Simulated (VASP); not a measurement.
# Ni: single point with PBE

Crystal: Ni.

```
Ni
1.0
     0.00000   -1.76775   -1.76775
    -3.53550   -1.76775   -1.76775
     0.00000    1.76775   -1.76775
Ni
2
Direct
  0.00000 0.00000 0.00000
  0.00000 0.50000 0.50000
```

```
Program             : VASP 6.6.1
Task                : single point
Functional          : PBE
Potentials or basis : VASP PAW PBE potentials, release 64 (Ni)
Cutoff              : 520 eV
k mesh              : 13 × 8 × 11
Occupations         : gaussian, width 0.1 eV
Spin                : collinear spin, antiferromagnetic start
Starting moments    : [2.0, -2.0] μB
```

```
Pressure                                              : -3.7 GPa
Band gap on the k mesh                                : zero (filled and empty bands overlap)
Net moment                                            : 0.00 μB per cell
Site moments                                          : Ni +0.15, -0.15 μB
Valence electrons inside the program's atomic spheres : Ni 9.29
```

Stress tensor (GPa, compression positive):
```
-3.92 -0.01 -0.01
-0.01 -3.58 -0.12
-0.01 -0.12 -3.58
```

Levels at points of the mesh, in eV from the Fermi level:
Spin up:
```
           k point  band 7  band 8  band 9  band 10  band 11  band 12  band 13  band 14
(0.00, 0.00, 0.00)   -0.74   -0.74   -0.03     0.16     0.17     2.61     9.40    14.88
(0.00, 0.50, 0.00)   -1.03   -1.02   -0.92    -0.91    -0.43    -0.35    19.29    19.29
```
Spin down:
```
           k point  band 8  band 9  band 10  band 11  band 12  band 13
(0.00, 0.00, 0.00)   -0.74   -0.03     0.16     0.17     2.61     9.40
(0.00, 0.50, 0.00)   -1.02   -0.92    -0.91    -0.43    -0.35    19.29
```

Run time: 12 min on 1 thread of Intel Xeon 8259CL (shared host), peak memory 0.41 GiB.

Caveat: the cell stands under tension.
